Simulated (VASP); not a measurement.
# PtICl (P-6m2) in VASP: notebook

PtICl is run at these levels: PBE; tasks: relaxation of cell and atoms.

Program: VASP 6.6.1. These are calculated values, not measurements. Logs are shortened: lines on timing, memory, paths and dates and some standing lists are left out, and cuts for length are marked.

### 1 The cell of the first run

The structure is hexagonal, space group P-6m2 (No. 187). The conventional cell has a = 4.792 Å, b = 4.792 Å, c = 4.782 Å, α = 90.00°, β = 90.00°, γ = 120.00°. Within 3.7 Å of Pt (site symmetry -6m2) lie 3 Cl at 2.77 Å and 6 I at 3.66 Å. Within 4.8 Å of I (site symmetry -6m2) lie 6 Cl at 3.66 Å and 6 Pt at 3.66 Å and 8 I at 4.78 to 4.79 Å. Cl (site symmetry -6m2) has 3 Pt at 2.77 Å and 6 I at 3.66 Å within 3.7 Å.

The cell was generated, and may not be a known phase.

### 2 Relaxation of cell and atoms, PBE

The input, INCAR:

```
SYSTEM = PtICl
ALGO = Normal
EDIFF = 1E-7
EDIFFG = -0.08
ENCUT = 500
GGA = PE
GGA_COMPAT = .FALSE.
IBRION = 2
ISIF = 3
ISMEAR = 0
LASPH = .TRUE.
LCHARG = .FALSE.
LREAL = .FALSE.
LWAVE = .FALSE.
NELM = 120
NELMIN = 4
NSW = 36
PREC = Accurate
SIGMA = 0.15
```

The input, KPOINTS:

```
k-points
0
G
  4 4 3
  0 0 0
```

The input, POSCAR:

```
PtICl
1.0
    4.7921150600      0.0000000000      0.0000000000
   -2.3960575300      4.1500933800      0.0000000000
    0.0000000000      0.0000000000      4.7823606600
Pt I Cl
1 1 1
Direct
    0.3333333300      0.6666666700      0.5000000000
    0.6666666700      0.3333333300      0.0000000000
    0.0000000000      0.0000000000      0.5000000000
```

Potentials or basis: VASP PAW PBE potentials, release 64 (Pt, I, Cl).

Started as:

```bash
$ cat potpaw_PBE.64/Pt/POTCAR potpaw_PBE.64/I/POTCAR potpaw_PBE.64/Cl/POTCAR > POTCAR
$ mpirun -np 1 vasp_std > vasp.out
```

OUTCAR:

```text
SYSTEM = PtICl
   EDIFF = 1E-7
   EDIFFG = -0.08
   ENCUT = 500
   GGA = PE
   IBRION = 2
   ISIF = 3
   ISMEAR = 0
   LASPH = .TRUE.
   LREAL = .FALSE.
   NELM = 120
   NELMIN = 4
   NSW = 36
   PREC = Accurate

 ion  position               nearest neighbor table
   1  0.333  0.667  0.500-   3 2.77   3 2.77   3 2.77
   2  0.667  0.333  0.000-
   3  0.000  0.000  0.500-   1 2.77   1 2.77   1 2.77

  LATTYP: Found a hexagonal cell.
 ALAT       =     4.7921150600
 C/A-ratio  =     0.9979644896

  Lattice vectors:

 A1 = (   4.7921150600,   0.0000000000,   0.0000000000)
 A2 = (  -2.3960575300,   4.1500933800,   0.0000000000)
 A3 = (   0.0000000000,   0.0000000000,   4.7823606600)

Analysis of symmetry for initial positions (statically):
=====================================================================
 Subroutine PRICEL returns:
 Original cell was already a primitive cell.

 Routine SETGRP: Setting up the symmetry group for a
 hexagonal supercell.

 Subroutine GETGRP returns: Found 12 space group operations
 (whereof 12 operations were pure point group operations)
 out of a pool of 24 trial point group operations.

The static configuration has the point symmetry D_3h.

Analysis of symmetry for dynamics (positions and initial velocities):
=====================================================================
 Subroutine PRICEL returns:
 Original cell was already a primitive cell.

 Routine SETGRP: Setting up the symmetry group for a
 hexagonal supercell.

 Subroutine GETGRP returns: Found 12 space group operations
 (whereof 12 operations were pure point group operations)
 out of a pool of 24 trial point group operations.

The dynamic configuration has the point symmetry D_3h.

 Subroutine INISYM returns: Found 12 space group operations
 (whereof 12 operations are pure point group operations),
 and found     1 'primitive' translations

----------------------------------------------------------------------------------------

                                     Primitive cell

  volume of cell :      95.1103

  direct lattice vectors                    reciprocal lattice vectors
     4.792115060  0.000000000  0.000000000     0.208676125  0.120479217  0.000000000
    -2.396057530  4.150093380  0.000000000     0.000000000  0.240958434  0.000000000
     0.000000000  0.000000000  4.782360660     0.000000000  0.000000000  0.209101754

  length of vectors
     4.792115060  4.792115060  4.782360660     0.240958434  0.240958434  0.209101754

  position of ions in fractional coordinates (direct lattice)
     0.333333330  0.666666670  0.500000000
     0.666666670  0.333333330  0.000000000
     0.000000000  0.000000000  0.500000000

  ion indices of the primitive-cell ions
   primitive index   ion index
                 1           1
                 2           2
                 3           3

----------------------------------------------------------------------------------------

 KPOINTS: k-points

Automatic generation of k-mesh.
 Grid dimensions read from file:
 generate k-points for:    4    4    3

 Generating k-lattice:

  Cartesian coordinates                     Fractional coordinates (reciprocal lattice)
     0.052169031  0.030119804  0.000000000     0.250000000  0.000000000  0.000000000
     0.000000000  0.060239608  0.000000000     0.000000000  0.250000000  0.000000000
     0.000000000  0.000000000  0.069700585     0.000000000  0.000000000  0.333333333

  Length of vectors
     0.060239608  0.060239608  0.069700585

  Shift w.r.t. Gamma in fractional coordinates (k-lattice)
     0.000000000  0.000000000  0.000000000

 Subroutine IBZKPT returns following result:
 ===========================================

 Found      8 irreducible k-points:

 Following reciprocal coordinates:
            Coordinates               Weight
  0.000000  0.000000  0.000000      1.000000
  0.250000  0.000000  0.000000      6.000000
  0.500000  0.000000  0.000000      3.000000
  0.250000  0.250000  0.000000      6.000000
  0.000000  0.000000  0.333333      2.000000
  0.250000  0.000000  0.333333     12.000000
  0.500000  0.000000  0.333333      6.000000
  0.250000  0.250000  0.333333     12.000000
   k-points           NKPTS =      8   k-points in BZ     NKDIM =      8   number of bands    NBANDS=     16
   number of dos      NEDOS =    301   number of ions     NIONS =      3
   total plane-waves  NPLWV =  46656
   dimension x,y,z NGX =    36 NGY =   36 NGZ =   36
   dimension x,y,z NGXF=    72 NGYF=   72 NGZF=   72
   ions per type =               1   1   1
   NGX,Y,Z   is equivalent  to a cutoff of  12.49, 12.49, 12.51 a.u.
   NGXF,Y,Z  is equivalent  to a cutoff of  24.98, 24.98, 25.03 a.u.
 SYSTEM =  PtICl
   PREC   = accura    normal or accurate (medium, high low for compatibility)
   ISTART =      0    job   : 0-new  1-cont  2-samecut
   ICHARG =      2    charge: 1-file 2-atom 10-const
   ISPIN  =      1    spin polarized calculation?
   LNONCOLLINEAR =      F non collinear calculations
   LSORBIT =      F    spin-orbit coupling
   LASPH  =      T    aspherical Exc in radial PAW
   ENCUT  =  500.0 eV  36.75 Ry    6.06 a.u.   8.74  8.74  8.72*2*pi/ulx,y,z
   NELM   =    120;   NELMIN=  4; NELMDL= -5     # of ELM steps
   EDIFF  = 0.1E-06   stopping-criterion for ELM
   LREAL  =      F    real-space projection
   EDIFFG = -.8E-01   stopping-criterion for IOM
   NSW    =     36    number of steps for IOM
   IBRION =      2    ionic relax: 0-MD 1-quasi-New 2-CG
   NFREE  =      1    steps in history (QN), initial steepest desc. (CG)
   ISIF   =      3    stress and relaxation
   ISYM   =      2    0-nonsym 1-usesym 2-fastsym
   POTIM  = 0.5000    time-step for ionic-motion
   TEBEG  =    0.0;   TEEND  =   0.0 temperature during run
   PSTRESS=    0.0 pullay stress
   NELECT =      24.0000    total number of electrons
   NUPDOWN=      -1.0000    fix difference up-down
   EMIN   =  10.00;   EMAX   =-10.00  energy-range for DOS
   EFERMI =   0.00;   METHOD = LEGACY
   ISMEAR =     0;   SIGMA  =   0.15  broadening in eV -4-tet -1-fermi 0-gaus
   EFERMI_NEDOS =   21; number of points for ismear=-14 and -15
   IALGO  =     38    algorithm
   IMIX   =      4    mixing-type and parameters
     AMIX     =   0.40;   BMIX     =  1.00
     AMIX_MAG =   1.60;   BMIX_MAG =  1.00
  volume/ion in A,a.u.               =      31.70       213.95
  Fermi-wavevector in a.u.,A,eV,Ry     =   1.034513  1.954947 14.561198  1.070218
  Thomas-Fermi vector in A             =   2.168812
   LORBIT       =      0    0 simple, 1 ext, 2 COOP (PROOUT), +10 PAW based schemes
   GGA     = PE    functional components
   LHFCALC =     F    Hartree Fock is set to
   AEXX    =    0.0000 exact exchange contribution
   IVDW    =     0    specifies the selected vdW correction
   LEPSILON=     F    determine dielectric tensor
   LRPA    =     F    only Hartree local field effects (RPA)
 conjugate gradient relaxation of ions
 non-spin polarized calculation
 Gauss-broadening in eV      SIGMA  =   0.15
  energy-cutoff  :      500.00
  volume of cell :       95.11
 maximum number of plane-waves:      2423
 NGX is ok and might be reduce to    36

--------------------------------------- Ionic step        1  -------------------------------------------

 number of electron      23.9999998 magnetization

 Free energy of the ion-electron system (eV)
  ---------------------------------------------------
  ext. energy  EPLUGINS =         0.00000000
  ---------------------------------------------------
  free energy    TOTEN  =        -6.87551273 eV

  energy without entropy =       -6.76195606  energy(sigma->0) =       -6.81873439

 E-fermi :   2.2894     XC(G=0):  -8.7998

 val. band max:        2.2812802905   @ k =   0.5000   0.0000   0.3333
 cond. band min:       2.2936845582   @ k =   0.5000   0.0000   0.0000
 fundamental gap:      0.0124042678
 Fermi energy:         2.2893577063

 k-point     1 :       0.0000    0.0000    0.0000
  band No.  band energies     occupation
      1     -12.5402      2.00000
      2      -9.2405      2.00000
      3      -1.7520      2.00000
      4      -1.7520      2.00000
      5      -0.6734      2.00000
      6       1.2717      2.00000
[... 8 lines left out ...]
     15       8.5577      0.00000
     16       9.1963      0.00000
[... 235 lines left out ...]
  FREE ENERGIE OF THE ION-ELECTRON SYSTEM (eV)
  ---------------------------------------------------
  free  energy   TOTEN  =        -7.6297514219 eV

  energy  without entropy=       -7.5412155495  energy(sigma->0) =       -7.58548349

 E-fermi :   5.3066     XC(G=0): -10.0307

 val. band max:        5.2691219562   @ k =   0.2500   0.0000   0.0000
 cond. band min:       5.3199628235   @ k =   0.2500   0.0000   0.3333
 fundamental gap:      0.0508408673
 Fermi energy:         5.3066370474

 k-point     1 :       0.0000    0.0000    0.0000
  band No.  band energies     occupation
      1     -11.2009      2.00000
      2      -6.8483      2.00000
      3      -0.7455      2.00000
      4      -0.7455      2.00000
      5       0.6267      2.00000
      6       3.5644      2.00000
[... 8 lines left out ...]
     15      11.1319      0.00000
     16      12.4080      0.00000
[... 116 lines left out ...]
  band No.  band energies     occupation
      1     -10.8579      2.00000
      2      -6.7521      2.00000
      3      -1.1480      2.00000
      4      -0.2179      2.00000
      5       0.3223      2.00000
      6       2.1664      2.00000
[... 8 lines left out ...]
     15      11.4511      0.00000
     16      12.6540      0.00000

[... ionic steps 4 to 7 ...]

--------------------------------------- Ionic step        8  -------------------------------------------

 number of electron      24.0000002 magnetization

------------------------ aborting loop because EDIFF is reached ----------------------------------------

  FORCE on cell =-STRESS in cart. coord.  units (eV):
  Direction    XX          YY          ZZ          XY          YZ          ZX
  --------------------------------------------------------------------------------------
  -------------------------------------------------------------------------------------
  Total        0.4748362      0.4748362      0.2283839      0.0000000     -0.0000000      0.0000000
  in kB       10.0737405     10.0737405      4.8452072      0.0000000     -0.0000000      0.0000000
  external PRESSURE =       8.3308961 kB  Pullay stress =       0.0000000 kB
[... 59 lines left out ...]
  energy  without entropy=       -7.5923476027  energy(sigma->0) =       -7.63236948

--------------------------------------- Ionic step       10  -------------------------------------------

 number of electron      24.0000001 magnetization

 Free energy of the ion-electron system (eV)
  ---------------------------------------------------
  ext. energy  EPLUGINS =         0.00000000
  ---------------------------------------------------
  free energy    TOTEN  =        -7.68131774 eV

  energy without entropy =       -7.60434797  energy(sigma->0) =       -7.64283285

 E-fermi :   4.6720     XC(G=0):  -9.7933

 val. band max:        4.5923711434   @ k =   0.5000   0.0000   0.3333
 cond. band min:       4.6770924237   @ k =   0.2500   0.0000   0.0000
 fundamental gap:      0.0847212803
 Fermi energy:         4.6720185053

 k-point     1 :       0.0000    0.0000    0.0000
  band No.  band energies     occupation
      1     -11.8620      2.00000
      2      -7.2557      2.00000
      3      -1.4863      2.00000
      4      -1.4863      2.00000
      5       0.0058      2.00000
      6       2.9905      2.00000
[... 8 lines left out ...]
     15      10.8178      0.00000
     16      12.0652      0.00000
[... 161 lines left out ...]
  FREE ENERGIE OF THE ION-ELECTRON SYSTEM (eV)
  ---------------------------------------------------
  free  energy   TOTEN  =        -7.6813177365 eV

  energy  without entropy=       -7.6043479654  energy(sigma->0) =       -7.64283285

 reached required accuracy - stopping structural energy minimisation
```

Wall time 2.4 min (1 thread of Intel Xeon 8481C, shared host); peak memory 0.22 GiB.

Results:

* Free energy: -7.6813 eV
* Relaxed volume: 25.59 Å³/atom
* Relaxed cell: a = 4.185 Å, b = 4.185 Å, c = 5.061 Å, α = 90.00°, β = 90.00°, γ = 120.00°
* Space group after relaxing (to 0.1 Å): P-6m2 (No. 187)
* Energy gained by relaxing: 268.6 meV/atom
* Ionic steps: 10
* Pressure after relaxing: 0.0 GPa
* Band gap on the k mesh: zero (bands 12 and 13 overlap by 0.97 eV)

Step by step:
| step | energy change (eV) | largest force (eV/Å) | pressure (GPa) | volume (Å³) |
| --- | --- | --- | --- | --- |
| 1 | 0.0000 | 0.0000 | -7.29 | 95.11 |
| 2 | -0.7262 | 0.0000 | -1.99 | 76.53 |
| 3 | -0.7542 | 0.0000 | 0.24 | 73.43 |
| 4 | -0.7543 | 0.0000 | 0.57 | 73.03 |
| 5 | -0.7688 | 0.0000 | 0.53 | 73.46 |
| 6 | -0.7976 | 0.0000 | 0.59 | 74.67 |
| 7 | -0.7805 | 0.0000 | 1.60 | 76.64 |
| 8 | -0.8028 | 0.0000 | 0.83 | 75.52 |
| 9 | -0.7969 | 0.0000 | -1.28 | 79.03 |
| 10 | -0.8058 | 0.0000 | 0.00 | 76.77 |

Final structure:
```
CELL_PARAMETERS angstrom
4.18537 0.00000 0.00000
-2.09269 3.62464 0.00000
0.00000 0.00000 5.06064
ATOMIC_POSITIONS crystal
Pt 0.33333 0.66667 0.50000
I 0.66667 0.33333 0.00000
Cl 0.00000 0.00000 0.50000
```

Levels at points of the mesh, in eV from the Fermi level:
```csv
k point,band 8,band 9,band 10,band 11,band 12,band 13,band 14,band 15,band 16
"(0.00, 0.00, 0.00)",-1.47,-0.48,-0.46,-0.46,0.79,0.94,0.94,6.15,7.39
"(0.50, 0.00, 0.00)",-1.86,-1.82,-1.75,-0.32,-0.12,0.08,3.53,5.52,6.78
```

Caveat: the k points lie up to 0.43 Å⁻¹ apart in the final cell, too coarse for converged energies and pressures of a metal; the volume moved by over 15 % at a fixed basis, so the end points are rough; spin-orbit coupling is left out, which moves the levels of the heavy elements.

### 3 Relaxation of cell and atoms, PBE

This run uses another cell than the first one, of 31.77 Å³/atom.

The input, INCAR:

```
  PREC = Accurate
  ENCUT = 500
  EDIFF = 1E-7
  ISMEAR = 0
  SIGMA = 0.15
  LREAL = F
  LASPH = T
  NELM = 120
  ALGO = Normal
  ISIF = 3
  LWAVE = F
  LCHARG = F
  GGA = PE
  IBRION = 2
  NSW = 36
  EDIFFG = -0.08
  GGA_COMPAT = F
  NELMIN = 4
```

The input, KPOINTS:

```
regular mesh
0
Gamma
  4 4 3
```

The input, POSCAR:

```
PtICl
1.0
    4.8082891900      0.0000000000      0.0000000000
   -2.4041445900      4.1641005900      0.0000000000
    0.0000000000      0.0000000000      4.7602830800
Pt I Cl
1 1 1
Direct
    0.3333333300      0.6666666700      0.5000000000
    0.0000000000      0.0000000000      0.0000000000
    0.6666666700      0.3333333300      0.5000000000
```

Potentials or basis: VASP PAW PBE potentials, release 64 (Pt, I, Cl).

Started as:

```bash
$ cat potpaw_PBE.64/Pt/POTCAR potpaw_PBE.64/I/POTCAR potpaw_PBE.64/Cl/POTCAR > POTCAR
$ mpirun -np 1 vasp_std > vasp.out
```

Run time: 2.6 min. Hardware: 1 thread of Intel Xeon 8481C, shared host; peak memory 0.22 GiB.

The run converged. Its results:

```yaml
Free_energy: -7.6813 eV
Relaxed_volume: 25.59 Å³/atom
Relaxed_cell: a = 4.185 Å, b = 4.185 Å, c = 5.061 Å, α = 90.00°, β = 90.00°, γ = 120.00°
Space_group_after_relaxing_to_0.1_Å: P-6m2 (No. 187)
Energy_gained_by_relaxing: 277.4 meV/atom
Ionic_steps: 10
Pressure_after_relaxing: 0.0 GPa
Band_gap_on_the_k_mesh: zero (bands 12 and 13 overlap by 0.97 eV)
```

Stress tensor (GPa, compression positive):
```
 0.04  0.00  0.00
 0.00  0.04  0.00
 0.00  0.00 -0.06
```

Step by step:
```csv
step,energy change (eV),largest force (eV/Å),pressure (GPa),volume (Å³)
1,0.0000,0.0000,-7.33,95.31
2,-0.7441,0.0000,-2.09,76.55
3,-0.7751,0.0000,0.24,73.29
4,-0.7752,0.0000,0.58,72.89
5,-0.7910,0.0000,0.54,73.33
6,-0.8228,0.0000,0.61,74.56
7,-0.8050,0.0000,1.71,76.54
8,-0.8289,0.0000,0.88,75.44
9,-0.8221,0.0000,-1.36,79.19
10,-0.8322,0.0000,0.00,76.77
```

Final structure:
```cif
data_structure
_symmetry_space_group_name_H-M 'P 1'
_symmetry_Int_Tables_number 1
_cell_length_a 4.1853
_cell_length_b 4.1853
_cell_length_c 5.0608
_cell_angle_alpha 90.000
_cell_angle_beta 90.000
_cell_angle_gamma 120.000
_cell_volume 76.77
loop_
_atom_site_label
_atom_site_type_symbol
_atom_site_fract_x
_atom_site_fract_y
_atom_site_fract_z
_atom_site_occupancy
Pt1 Pt 0.33333 0.66667 0.50000 1
I1 I 0.00000 0.00000 0.00000 1
Cl1 Cl 0.66667 0.33333 0.50000 1
```

Levels at points of the mesh, in eV from the Fermi level:
```tsv
k point	band 10	band 11	band 12	band 13	band 14	band 15
(0.00, 0.00, 0.00)	-0.46	-0.46	0.79	0.94	0.94	6.15
(0.50, 0.00, 0.00)	-1.75	-0.32	-0.12	0.08	3.53	5.52
```

Caveat: the k points lie up to 0.43 Å⁻¹ apart in the final cell, too coarse for converged energies and pressures of a metal; the volume moved by over 15 % at a fixed basis, so the end points are rough; spin-orbit coupling is left out, which moves the levels of the heavy elements.

The gap in the log of VASP goes by the Fermi energy; the results here count the filled bands.